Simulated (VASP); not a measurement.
# CoTeH (P6_3/mmc) in VASP: single point with PBE

Aim: the single point of CoTeH with PBE.

Everything below comes from runs of VASP 6.6.1. Logs are shortened: lines on timing, memory, paths and dates and some standing lists are left out, and cuts for length are marked.

### Step 1. The cell of the first run

Symmetry: P6_3/mmc, No. 194, hexagonal system. The conventional cell has a = 3.162 Å, b = 3.162 Å, c = 8.991 Å, α = 90.00°, β = 90.00°, γ = 120.00°. Co (site symmetry -6m2) has 3 H at 1.83 Å within 2.4 Å. Within 3.0 Å of Te (site symmetry -3m) lie 2 H at 2.25 Å and 6 Co at 2.90 Å. H (site symmetry -6m2) has 3 Co at 1.83 Å and 2 Te at 2.25 Å within 2.4 Å.

### Step 2. Single point, PBE

Contents of POSCAR:

```
CoTeH
1.0
    3.1624581386      0.0000000000      0.0000000000
   -1.5812290693      2.7387690865      0.0000000000
    0.0000000000      0.0000000000      8.9907904352
Co Te H
2 2 2
Direct
    0.3333333333      0.6666666667      0.2500000000
    0.6666666667      0.3333333333      0.7500000000
    0.0000000000      0.0000000000      0.0000000000
    0.0000000000      0.0000000000      0.5000000000
    0.0000000000      0.0000000000      0.2500000000
    0.0000000000      0.0000000000      0.7500000000
```

Contents of INCAR.step1:

```
PREC = Accurate
ENCUT = 520
EDIFF = 1E-6
ISMEAR = 0
SIGMA = 0.1
LREAL = False
LASPH = True
NELM = 100
ALGO = Normal
ISIF = 2
LWAVE = False
LCHARG = True
LMAXMIX = 4
GGA = PE
NBANDS = 25
```

Contents of KPOINTS.step1:

```
Automatic mesh
0
Gamma
  12 12 4
```

Contents of INCAR.step2:

```
PREC = Accurate
ENCUT = 520
EDIFF = 1E-6
ISMEAR = -5
SIGMA = 0.1
LREAL = False
LASPH = True
NELM = 100
ALGO = Normal
ISIF = 2
LWAVE = False
LCHARG = False
LMAXMIX = 4
GGA = PE
LORBIT = 11
NBANDS = 25
NEDOS = 1001
ICHARG = 11
```

Contents of KPOINTS.step2:

```
Automatic mesh
0
Gamma
  18 18 6
```

Potentials or basis: VASP PAW PBE potentials, release 64 (Co, Te, H).

The run is started by

```sh
$ cat potpaw_PBE.64/Co/POTCAR potpaw_PBE.64/Te/POTCAR potpaw_PBE.64/H/POTCAR > POTCAR
$ cp INCAR.step1 INCAR
$ cp KPOINTS.step1 KPOINTS
$ mpirun -np 1 vasp_std > vasp.out
$ cp INCAR.step2 INCAR
$ cp KPOINTS.step2 KPOINTS
$ mpirun -np 1 vasp_std > vasp.out
```

OUTCAR:

```text
PREC = Accurate
   ENCUT = 520
   EDIFF = 1E-6
   ISMEAR = -5
   LREAL = False
   LASPH = True
   NELM = 100
   ISIF = 2
   GGA = PE
   LORBIT = 11
   ICHARG = 11

 ion  position               nearest neighbor table
   1  0.333  0.667  0.250-   5 1.83   5 1.83   5 1.83   3 2.90   4 2.90   4 2.90   3 2.90   4 2.90
                             3 2.90
   2  0.667  0.333  0.750-   6 1.83   6 1.83   6 1.83   3 2.90   4 2.90   4 2.90   3 2.90   4 2.90
                             3 2.90
   3  0.000  0.000  0.000-   5 2.25   6 2.25   1 2.90   2 2.90   2 2.90   1 2.90   2 2.90   1 2.90

   4  0.000  0.000  0.500-   5 2.25   6 2.25   1 2.90   2 2.90   2 2.90   1 2.90   2 2.90   1 2.90

   5  0.000  0.000  0.250-   1 1.83   1 1.83   1 1.83   4 2.25   3 2.25
   6  0.000  0.000  0.750-   2 1.83   2 1.83   2 1.83   4 2.25   3 2.25

  LATTYP: Found a hexagonal cell.
 ALAT       =     3.1624581386
 C/A-ratio  =     2.8429753189

  Lattice vectors:

 A1 = (   3.1624581386,   0.0000000000,   0.0000000000)
 A2 = (  -1.5812290693,   2.7387690865,   0.0000000000)
 A3 = (   0.0000000000,   0.0000000000,   8.9907904352)

Analysis of symmetry for initial positions (statically):
=====================================================================
 Subroutine PRICEL returns:
 Original cell was already a primitive cell.

 Routine SETGRP: Setting up the symmetry group for a
 hexagonal supercell.

 Subroutine GETGRP returns: Found 24 space group operations
 (whereof 12 operations were pure point group operations)
 out of a pool of 24 trial point group operations.

The static configuration has the point symmetry D_3d.
 The point group associated with its full space group is D_6h.

Analysis of symmetry for dynamics (positions and initial velocities):
=====================================================================
 Subroutine PRICEL returns:
 Original cell was already a primitive cell.

 Routine SETGRP: Setting up the symmetry group for a
 hexagonal supercell.

 Subroutine GETGRP returns: Found 24 space group operations
 (whereof 12 operations were pure point group operations)
 out of a pool of 24 trial point group operations.

The dynamic configuration has the point symmetry D_3d.
 The point group associated with its full space group is D_6h.

 Subroutine INISYM returns: Found 24 space group operations
 (whereof 12 operations are pure point group operations),
 and found     1 'primitive' translations

----------------------------------------------------------------------------------------

                                     Primitive cell

  volume of cell :      77.8714

  direct lattice vectors                    reciprocal lattice vectors
     3.162458139  0.000000000  0.000000000     0.316209719  0.182563766  0.000000000
    -1.581229069  2.738769087  0.000000000     0.000000000  0.365127533  0.000000000
     0.000000000  0.000000000  8.990790435     0.000000000  0.000000000  0.111224926

  length of vectors
     3.162458139  3.162458139  8.990790435     0.365127533  0.365127533  0.111224926

  position of ions in fractional coordinates (direct lattice)
     0.333333333  0.666666667  0.250000000
     0.666666667  0.333333333  0.750000000
     0.000000000  0.000000000  0.000000000
     0.000000000  0.000000000  0.500000000
     0.000000000  0.000000000  0.250000000
     0.000000000  0.000000000  0.750000000

  ion indices of the primitive-cell ions
   primitive index   ion index
                 1           1
                 2           2
                 3           3
                 4           4
                 5           5
                 6           6

----------------------------------------------------------------------------------------

 KPOINTS: Automatic mesh

Automatic generation of k-mesh.
 Grid dimensions read from file:
 generate k-points for:   18   18    6

 Generating k-lattice:

  Cartesian coordinates                     Fractional coordinates (reciprocal lattice)
     0.017567207  0.010142431  0.000000000     0.055555556  0.000000000  0.000000000
     0.000000000  0.020284863  0.000000000     0.000000000  0.055555556  0.000000000
     0.000000000  0.000000000  0.018537488     0.000000000  0.000000000  0.166666667

  Length of vectors
     0.020284863  0.020284863  0.018537488

  Shift w.r.t. Gamma in fractional coordinates (k-lattice)
     0.000000000  0.000000000  0.000000000

 TETIRR: Found   1977 inequivalent tetrahedra from    11664

 Subroutine IBZKPT returns following result:
 ===========================================

 Found    148 irreducible k-points:

 Following reciprocal coordinates:
            Coordinates               Weight
  0.000000  0.000000  0.000000      1.000000
  0.055556  0.000000  0.000000      6.000000
  0.111111  0.000000  0.000000      6.000000
  0.166667 -0.000000  0.000000      6.000000
  0.222222  0.000000  0.000000      6.000000
  0.277778 -0.000000  0.000000      6.000000
[... 16 lines left out ...]
  0.333333  0.111111  0.000000     12.000000
  0.388889  0.111111  0.000000     12.000000
 [... further k-points ...]
   k-points           NKPTS =    148   k-points in BZ     NKDIM =    148   number of bands    NBANDS=     25
   number of dos      NEDOS =   1001   number of ions     NIONS =      6
   total plane-waves  NPLWV =  40320
   dimension x,y,z NGX =    24 NGY =   24 NGZ =   70
   dimension x,y,z NGXF=    48 NGYF=   48 NGZF=  140
   ions per type =               2   2   2
   NGX,Y,Z   is equivalent  to a cutoff of  12.62, 12.62, 12.94 a.u.
   NGXF,Y,Z  is equivalent  to a cutoff of  25.23, 25.23, 25.89 a.u.
 SYSTEM =  unknown system
   PREC   = accura    normal or accurate (medium, high low for compatibility)
   ISTART =      0    job   : 0-new  1-cont  2-samecut
   ICHARG =     11    charge: 1-file 2-atom 10-const
   ISPIN  =      1    spin polarized calculation?
   LNONCOLLINEAR =      F non collinear calculations
   LSORBIT =      F    spin-orbit coupling
   LASPH  =      T    aspherical Exc in radial PAW
   ENCUT  =  520.0 eV  38.22 Ry    6.18 a.u.   5.88  5.88 16.72*2*pi/ulx,y,z
   NELM   =    100;   NELMIN=  2; NELMDL=  0     # of ELM steps
   EDIFF  = 0.1E-05   stopping-criterion for ELM
   LREAL  =      F    real-space projection
   EDIFFG = 0.1E-04   stopping-criterion for IOM
   NSW    =      0    number of steps for IOM
   IBRION =     -1    ionic relax: 0-MD 1-quasi-New 2-CG
   NFREE  =      0    steps in history (QN), initial steepest desc. (CG)
   ISIF   =      2    stress and relaxation
   ISYM   =      2    0-nonsym 1-usesym 2-fastsym
   POTIM  = 0.5000    time-step for ionic-motion
   TEBEG  =    0.0;   TEEND  =   0.0 temperature during run
   PSTRESS=    0.0 pullay stress
   NELECT =      32.0000    total number of electrons
   NUPDOWN=      -1.0000    fix difference up-down
   EMIN   =  10.00;   EMAX   =-10.00  energy-range for DOS
   EFERMI =   0.00;   METHOD = LEGACY
   ISMEAR =    -5;   SIGMA  =   0.10  broadening in eV -4-tet -1-fermi 0-gaus
   EFERMI_NEDOS =   21; number of points for ismear=-14 and -15
   IALGO  =     38    algorithm
   IMIX   =      4    mixing-type and parameters
     AMIX     =   0.40;   BMIX     =  1.00
     AMIX_MAG =   1.60;   BMIX_MAG =  1.00
  volume/ion in A,a.u.               =      12.98        87.58
  Fermi-wavevector in a.u.,A,eV,Ry     =   1.217116  2.300017 20.155296  1.481372
  Thomas-Fermi vector in A             =   2.352448
   LORBIT       =     11    0 simple, 1 ext, 2 COOP (PROOUT), +10 PAW based schemes
   GGA     = PE    functional components
   LHFCALC =     F    Hartree Fock is set to
   AEXX    =    0.0000 exact exchange contribution
   IVDW    =     0    specifies the selected vdW correction
   LEPSILON=     F    determine dielectric tensor
   LRPA    =     F    only Hartree local field effects (RPA)
 non-spin polarized calculation
 Fermi weights with tetrahedron method with Bloechl corrections
  energy-cutoff  :      520.00
  volume of cell :       77.87
 maximum number of plane-waves:      2116
 NGX is ok and might be reduce to    24

 number of electron      32.0000021 magnetization

 Free energy of the ion-electron system (eV)
  ---------------------------------------------------
  ext. energy  EPLUGINS =         0.00000000
  ---------------------------------------------------
  free energy    TOTEN  =       -23.74202002 eV

  energy without entropy =      -23.74202002  energy(sigma->0) =      -23.74202002

 E-fermi :   9.6254     XC(G=0): -11.4373

 val. band max:        9.7166842451   @ k =   0.1111   0.1111   0.5000
 cond. band min:       9.5966972752   @ k =   0.3889   0.1667   0.5000
 fundamental gap:     -0.1199869699
 Fermi energy:         9.6253504407

 k-point     1 :       0.0000    0.0000    0.0000
  band No.  band energies     occupation
      1      -5.4932      2.00000
      2      -4.9416      2.00000
      3      -0.3142      2.00000
      4       3.0612      2.00000
      5       4.2095      2.00000
      6       7.1004      2.00000
[... 17 lines left out ...]
     24      18.8170      0.00000
     25      18.8217      0.00000

 k-point     2 :       0.0556    0.0000    0.0000
  band No.  band energies     occupation
      1      -5.4348      2.00000
      2      -4.8839      2.00000
      3      -0.2619      2.00000
      4       3.1075      2.00000
      5       4.2496      2.00000
      6       7.1240      2.00000
[... 17 lines left out ...]
     24      18.3260      0.00000
     25      18.8329      0.00000
[... 586 lines left out ...]
     24      15.1286      0.00000
     25      16.7611      0.00000

 k-point    24 :       0.3889    0.1111    0.0000
  band No.  band energies     occupation
      1      -2.3115      2.00000
      2      -1.7500      2.00000
      3       1.9470      2.00000
      4       2.6277      2.00000
      5       3.0903      2.00000
      6       5.0729      2.00000
[... 17 lines left out ...]
     24      14.8909      0.00000
     25      16.6517      0.00000

 [... further k-points ...]

------------------------ aborting loop because EDIFF is reached ----------------------------------------

  FORCE on cell =-STRESS in cart. coord.  units (eV):
  Direction    XX          YY          ZZ          XY          YZ          ZX
  --------------------------------------------------------------------------------------
  -------------------------------------------------------------------------------------
  Total        0.8708591      0.8708591      0.7696973     -0.0000000      0.0000000      0.0000000
  in kB       17.9176240     17.9176240     15.8362553     -0.0000000      0.0000000      0.0000000
  external PRESSURE =      17.2238344 kB  Pullay stress =       0.0000000 kB

 VOLUME and BASIS-vectors are now :
 -----------------------------------------------------------------------------
  energy-cutoff  :      520.00
  volume of cell :       77.87
      direct lattice vectors                 reciprocal lattice vectors
     3.162458139  0.000000000  0.000000000     0.316209719  0.182563766  0.000000000
    -1.581229069  2.738769087  0.000000000     0.000000000  0.365127533  0.000000000
     0.000000000  0.000000000  8.990790435     0.000000000  0.000000000  0.111224926

 POSITION                                       TOTAL-FORCE (eV/Angst)
 -----------------------------------------------------------------------------------
     -0.00000      1.82585      2.24770        -0.000000      0.000000     -0.000000
      1.58123      0.91292      6.74309         0.000000     -0.000000     -0.000000
      0.00000      0.00000      0.00000        -0.000000      0.000000      0.000000
      0.00000      0.00000      4.49540        -0.000000      0.000000      0.000000
      0.00000      0.00000      2.24770        -0.000000      0.000000      0.000000
      0.00000      0.00000      6.74309         0.000000     -0.000000      0.000000
 -----------------------------------------------------------------------------------
    total drift:                               -0.000000      0.000000      0.000000

  FREE ENERGIE OF THE ION-ELECTRON SYSTEM (eV)
  ---------------------------------------------------
  free  energy   TOTEN  =       -23.7420200247 eV

  energy  without entropy=      -23.7420200247  energy(sigma->0) =      -23.74202002

 total charge

# of ion       s       p       d       tot
------------------------------------------
    1        0.306   0.306   7.473   8.086
    2        0.306   0.306   7.473   8.086
    3        1.464   1.719   0.114   3.297
    4        1.464   1.719   0.114   3.297
    5        0.498   0.027   0.000   0.525
    6        0.498   0.027   0.000   0.525
--------------------------------------------------
tot          4.536   4.106  15.175  23.817
```

Wall time 1.9 min (1 thread of Intel Xeon 6975P-C (Granite Rapids), shared host); peak memory 0.39 GiB.

What came out:

```
Valence electrons inside the program's atomic spheres : Co 8.09; Te 3.30; H 0.53
```

Caveat: spin-orbit coupling is left out, which moves the levels of the heavy elements; the run has no spin polarisation.
